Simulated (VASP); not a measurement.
# Al2GaN3 (I4/mmm) in VASP: single point with PBE

Aim: the single point of Al2GaN3 with PBE.

All numbers are computed with VASP 6.6.1; they aren't measurements. Logs are shortened: lines on timing, memory, paths and dates and some standing lists are left out, and cuts for length are marked.

## Step 1: The cell of the first run

The structure is tetragonal, space group I4/mmm (No. 139). Conventional cell: a = 3.362 Å, b = 3.362 Å, c = 14.266 Å, α = 90.00°, β = 90.00°, γ = 90.00°. Within 3.1 Å of Al (site symmetry 4mm) lie 6 N at 2.38 Å. Ga (site symmetry 4/mmm) has 6 N at 2.38 Å within 3.1 Å. N (site symmetry 4mm) has 5 Al at 2.38 Å and 1 Ga at 2.38 Å within 3.1 Å. N (site symmetry 4/mmm) has 4 Ga at 2.38 Å and 2 Al at 2.38 Å within 3.1 Å.

## Step 2: Single point, PBE

The input, INCAR:

```
ALGO = Normal ; EDIFF = 1E-6
ENCUT = 520 ; GGA = PE
ISIF = 2 ; ISMEAR = 0
LASPH = T ; LCHARG = F
LREAL = F ; LWAVE = F
NBANDS = 26 ; NELM = 80
PREC = Accurate ; SIGMA = 0.1
```

The input, KPOINTS:

```
k-points
0
Gamma
  8 8 8
```

The input, POSCAR:

```
Al2GaN3
1.0
   -1.6812184300      1.6812184300      7.1328057100
    1.6812184300     -1.6812184300      7.1328057100
    1.6812184300      1.6812184300     -7.1328057100
Al Ga N
2 1 3
Direct
    0.6666666700      0.6666666700      0.0000000000
    0.3333333300      0.3333333300      0.0000000000
    0.0000000000      0.0000000000      0.0000000000
    0.8333333300      0.8333333300      0.0000000000
    0.5000000000      0.5000000000      0.0000000000
    0.1666666700      0.1666666700      0.0000000000
```

Potentials or basis: VASP PAW PBE potentials, release 64 (Al, Ga_d, N).

Run with:

```bash
> cat potpaw_PBE.64/Al/POTCAR potpaw_PBE.64/Ga_d/POTCAR potpaw_PBE.64/N/POTCAR > POTCAR
> mpirun -np 1 vasp_std > vasp.out
```

OUTCAR:

```text
EDIFF = 1E-6
   ENCUT = 520
   GGA = PE
   ISIF = 2
   ISMEAR = 0
   LASPH = T
   LREAL = F
   NELM = 80
   PREC = Accurate

 ion  position               nearest neighbor table
   1  0.667  0.667  0.000-   4 2.38   6 2.38   6 2.38   6 2.38   6 2.38   5 2.38   2 3.36   2 3.36
                             2 3.36   2 3.36
   2  0.333  0.333  0.000-   6 2.38   4 2.38   4 2.38   4 2.38   4 2.38   5 2.38   1 3.36   1 3.36
                             1 3.36   1 3.36
   3  0.000  0.000  0.000-
   4  0.833  0.833  0.000-   1 2.38   2 2.38   2 2.38   2 2.38   2 2.38
   5  0.500  0.500  0.000-   1 2.38   2 2.38
   6  0.167  0.167  0.000-   2 2.38   1 2.38   1 2.38   1 2.38   1 2.38

  LATTYP: Found a body centered tetragonal cell.
 ALAT       =     3.3624368600
 C/A-ratio  =     4.2426406841

  Lattice vectors:

 A1 = (  -1.6812184300,   1.6812184300,   7.1328057100)
 A2 = (   1.6812184300,  -1.6812184300,   7.1328057100)
 A3 = (   1.6812184300,   1.6812184300,  -7.1328057100)

Analysis of symmetry for initial positions (statically):
=====================================================================
 Subroutine PRICEL returns:
 Original cell was already a primitive cell.

 Routine SETGRP: Setting up the symmetry group for a
 body centered tetragonal supercell.

 Subroutine GETGRP returns: Found 16 space group operations
 (whereof 16 operations were pure point group operations)
 out of a pool of 16 trial point group operations.

The static configuration has the point symmetry D_4h.

Analysis of symmetry for dynamics (positions and initial velocities):
=====================================================================
 Subroutine PRICEL returns:
 Original cell was already a primitive cell.

 Routine SETGRP: Setting up the symmetry group for a
 body centered tetragonal supercell.

 Subroutine GETGRP returns: Found 16 space group operations
 (whereof 16 operations were pure point group operations)
 out of a pool of 16 trial point group operations.

The dynamic configuration has the point symmetry D_4h.

 Subroutine INISYM returns: Found 16 space group operations
 (whereof 16 operations are pure point group operations),
 and found     1 'primitive' translations

----------------------------------------------------------------------------------------

                                     Primitive cell

  volume of cell :      80.6434

  direct lattice vectors                    reciprocal lattice vectors
    -1.681218430  1.681218430  7.132805710     0.000000000  0.297403354  0.070098643
     1.681218430 -1.681218430  7.132805710     0.297403354  0.000000000  0.070098643
     1.681218430  1.681218430 -7.132805710     0.297403354  0.297403354  0.000000000

  length of vectors
     7.518637384  7.518637384  7.518637384     0.305552900  0.305552900  0.420591857

  position of ions in fractional coordinates (direct lattice)
     0.666666670  0.666666670  0.000000000
     0.333333330  0.333333330  0.000000000
     0.000000000  0.000000000  0.000000000
     0.833333330  0.833333330  0.000000000
     0.500000000  0.500000000  0.000000000
     0.166666670  0.166666670  0.000000000

  ion indices of the primitive-cell ions
   primitive index   ion index
                 1           1
                 2           2
                 3           3
                 4           4
                 5           5
                 6           6

----------------------------------------------------------------------------------------

 KPOINTS: k-points

Automatic generation of k-mesh.
 Grid dimensions read from file:
 generate k-points for:    8    8    8

 Generating k-lattice:

  Cartesian coordinates                     Fractional coordinates (reciprocal lattice)
     0.000000000  0.037175419  0.008762330     0.125000000 -0.000000000  0.000000000
     0.037175419  0.000000000  0.008762330    -0.000000000  0.125000000  0.000000000
     0.037175419  0.037175419  0.000000000     0.000000000  0.000000000  0.125000000

  Length of vectors
     0.038194113  0.038194113  0.052573982

  Shift w.r.t. Gamma in fractional coordinates (k-lattice)
     0.000000000  0.000000000  0.000000000

 Subroutine IBZKPT returns following result:
 ===========================================

 Found     59 irreducible k-points:

 Following reciprocal coordinates:
            Coordinates               Weight
  0.000000  0.000000  0.000000      1.000000
  0.125000  0.000000  0.000000      8.000000
  0.250000  0.000000  0.000000      8.000000
  0.375000  0.000000 -0.000000      8.000000
  0.500000  0.000000  0.000000      4.000000
  0.125000  0.125000  0.000000      8.000000
[... 16 lines left out ...]
  0.250000  0.125000  0.125000     16.000000
  0.375000  0.125000  0.125000      8.000000
 [... further k-points ...]
   k-points           NKPTS =     59   k-points in BZ     NKDIM =     59   number of bands    NBANDS=     26
   number of dos      NEDOS =    301   number of ions     NIONS =      6
   total plane-waves  NPLWV = 175616
   dimension x,y,z NGX =    56 NGY =   56 NGZ =   56
   dimension x,y,z NGXF=   112 NGYF=  112 NGZF=  112
   ions per type =               2   1   3
   NGX,Y,Z   is equivalent  to a cutoff of  12.38, 12.38, 12.38 a.u.
   NGXF,Y,Z  is equivalent  to a cutoff of  24.76, 24.76, 24.76 a.u.
 SYSTEM =  unknown system
   PREC   = accura    normal or accurate (medium, high low for compatibility)
   ISTART =      0    job   : 0-new  1-cont  2-samecut
   ICHARG =      2    charge: 1-file 2-atom 10-const
   ISPIN  =      1    spin polarized calculation?
   LNONCOLLINEAR =      F non collinear calculations
   LSORBIT =      F    spin-orbit coupling
   LASPH  =      T    aspherical Exc in radial PAW
   ENCUT  =  520.0 eV  38.22 Ry    6.18 a.u.  13.98 13.98 13.98*2*pi/ulx,y,z
   NELM   =     80;   NELMIN=  2; NELMDL= -5     # of ELM steps
   EDIFF  = 0.1E-05   stopping-criterion for ELM
   LREAL  =      F    real-space projection
   EDIFFG = 0.1E-04   stopping-criterion for IOM
   NSW    =      0    number of steps for IOM
   IBRION =     -1    ionic relax: 0-MD 1-quasi-New 2-CG
   NFREE  =      0    steps in history (QN), initial steepest desc. (CG)
   ISIF   =      2    stress and relaxation
   ISYM   =      2    0-nonsym 1-usesym 2-fastsym
   POTIM  = 0.5000    time-step for ionic-motion
   TEBEG  =    0.0;   TEEND  =   0.0 temperature during run
   PSTRESS=    0.0 pullay stress
   NELECT =      34.0000    total number of electrons
   NUPDOWN=      -1.0000    fix difference up-down
   EMIN   =  10.00;   EMAX   =-10.00  energy-range for DOS
   EFERMI =   0.00;   METHOD = LEGACY
   ISMEAR =     0;   SIGMA  =   0.10  broadening in eV -4-tet -1-fermi 0-gaus
   EFERMI_NEDOS =   21; number of points for ismear=-14 and -15
   IALGO  =     38    algorithm
   IMIX   =      4    mixing-type and parameters
     AMIX     =   0.40;   BMIX     =  1.00
     AMIX_MAG =   1.60;   BMIX_MAG =  1.00
  volume/ion in A,a.u.               =      13.44        90.70
  Fermi-wavevector in a.u.,A,eV,Ry     =   1.227566  2.319764 20.502874  1.506919
  Thomas-Fermi vector in A             =   2.362525
   LORBIT       =      0    0 simple, 1 ext, 2 COOP (PROOUT), +10 PAW based schemes
   GGA     = PE    functional components
   LHFCALC =     F    Hartree Fock is set to
   AEXX    =    0.0000 exact exchange contribution
   IVDW    =     0    specifies the selected vdW correction
   LEPSILON=     F    determine dielectric tensor
   LRPA    =     F    only Hartree local field effects (RPA)
 non-spin polarized calculation
 Gauss-broadening in eV      SIGMA  =   0.10
  energy-cutoff  :      520.00
  volume of cell :       80.64
 maximum number of plane-waves:      2191
   NGX = 27   NGY = 27   NGZ = 27

 number of electron      34.0000007 magnetization

 Free energy of the ion-electron system (eV)
  ---------------------------------------------------
  ext. energy  EPLUGINS =         0.00000000
  ---------------------------------------------------
  free energy    TOTEN  =       -35.15125640 eV

  energy without entropy =      -35.14910800  energy(sigma->0) =      -35.15018220

 E-fermi :   4.6393     XC(G=0): -10.5288

 val. band max:        4.5947365643   @ k =   0.5000   0.5000   0.0000
 cond. band min:       4.6532769608   @ k =   0.5000   0.5000   0.5000
 fundamental gap:      0.0585403965
 Fermi energy:         4.6393347258

 k-point     1 :       0.0000    0.0000    0.0000
  band No.  band energies     occupation
      1      -9.8016      2.00000
      2      -9.5735      2.00000
      3      -9.5734      2.00000
      4      -9.4962      2.00000
      5      -9.4962      2.00000
      6      -9.4852      2.00000
[... 18 lines left out ...]
     25      14.9006      0.00000
     26      14.9061      0.00000

 k-point     2 :       0.1250    0.0000    0.0000
  band No.  band energies     occupation
      1      -9.7715      2.00000
      2      -9.5655      2.00000
      3      -9.5032      2.00000
      4      -9.4956      2.00000
      5      -9.4945      2.00000
      6      -9.4423      2.00000
[... 18 lines left out ...]
     25      14.2430      0.00000
     26      14.4902      0.00000

 k-point     3 :       0.2500    0.0000    0.0000
  band No.  band energies     occupation
      1      -9.7084      2.00000
      2      -9.5452      2.00000
      3      -9.5190      2.00000
      4      -9.5170      2.00000
      5      -9.4943      2.00000
      6      -9.0618      2.00000
[... 18 lines left out ...]
     25      12.7274      0.00000
     26      13.4019      0.00000

 k-point     4 :       0.3750    0.0000   -0.0000
  band No.  band energies     occupation
      1      -9.6538      2.00000
      2      -9.5393      2.00000
      3      -9.5340      2.00000
      4      -9.5224      2.00000
      5      -9.4929      2.00000
      6      -8.5076      2.00000
[... 18 lines left out ...]
     25      12.4422      0.00000
     26      12.6623      0.00000
[... 496 lines left out ...]
      1      -9.7057      2.00000
      2      -9.6190      2.00000
      3      -9.5173      2.00000
      4      -9.5130      2.00000
      5      -9.5113      2.00000
      6      -8.5501      2.00000
[... 18 lines left out ...]
     25      12.5767      0.00000
     26      12.6132      0.00000

 k-point    23 :       0.2500    0.1250    0.1250
  band No.  band energies     occupation
      1      -9.7486      2.00000
      2      -9.6123      2.00000
      3      -9.5281      2.00000
      4      -9.5109      2.00000
      5      -9.4893      2.00000
      6      -8.0631      2.00000
[... 18 lines left out ...]
     25      12.7180      0.00000
     26      12.8129      0.00000

 k-point    24 :       0.3750    0.1250    0.1250
  band No.  band energies     occupation
      1      -9.7686      2.00000
      2      -9.6051      2.00000
      3      -9.5333      2.00000
      4      -9.5099      2.00000
      5      -9.4790      2.00000
      6      -7.7051      2.00000
[... 18 lines left out ...]
     25      12.4819      0.00000
     26      12.8591      0.00000

 [... further k-points ...]
[... 5 lines left out ...]
  --------------------------------------------------------------------------------------
  -------------------------------------------------------------------------------------
  Total      -19.9298475    -19.9298475    -19.7642112      0.0000000      0.0000000      0.0000000
  in kB     -395.9550508   -395.9550508   -392.6642826      0.0000000      0.0000000      0.0000000
  external PRESSURE =    -394.8581280 kB  Pullay stress =       0.0000000 kB

 VOLUME and BASIS-vectors are now :
 -----------------------------------------------------------------------------
  energy-cutoff  :      520.00
  volume of cell :       80.64
      direct lattice vectors                 reciprocal lattice vectors
    -1.681218430  1.681218430  7.132805710     0.000000000  0.297403354  0.070098643
     1.681218430 -1.681218430  7.132805710     0.297403354  0.000000000  0.070098643
     1.681218430  1.681218430 -7.132805710     0.297403354  0.297403354  0.000000000

 POSITION                                       TOTAL-FORCE (eV/Angst)
 -----------------------------------------------------------------------------------
      0.00000      0.00000      9.51041         0.000000      0.000000     -0.057070
      0.00000      0.00000      4.75520         0.000000      0.000000      0.057070
      0.00000      0.00000      0.00000         0.000000      0.000000      0.000000
      0.00000      0.00000     11.88801        -0.000000     -0.000000     -0.396143
      0.00000      0.00000      7.13281         0.000000      0.000000      0.000000
      0.00000      0.00000      2.37760        -0.000000     -0.000000      0.396143
 -----------------------------------------------------------------------------------
    total drift:                                0.000000     -0.000000      0.000000

  FREE ENERGIE OF THE ION-ELECTRON SYSTEM (eV)
  ---------------------------------------------------
  free  energy   TOTEN  =       -35.1512564043 eV

  energy  without entropy=      -35.1491080020  energy(sigma->0) =      -35.15018220
```

Run time: 3.2 min. Hardware: 1 thread of Intel Xeon 6975P-C (Granite Rapids), shared host; peak memory 0.45 GiB.

What came out:

```
Free energy            : -35.1513 eV
Pressure               : -39.5 GPa
Largest force          : 0.396 eV/Å
Band gap on the k mesh : zero (band 17 reaches 4.54 eV, above the bottom of band 18 at 4.46 eV)
```

Forces on the atoms (eV/Å):
```
Al   0.000  0.000 -0.057
Al   0.000  0.000  0.057
Ga   0.000  0.000  0.000
N    0.000  0.000 -0.396
N    0.000  0.000  0.000
N    0.000  0.000  0.396
```
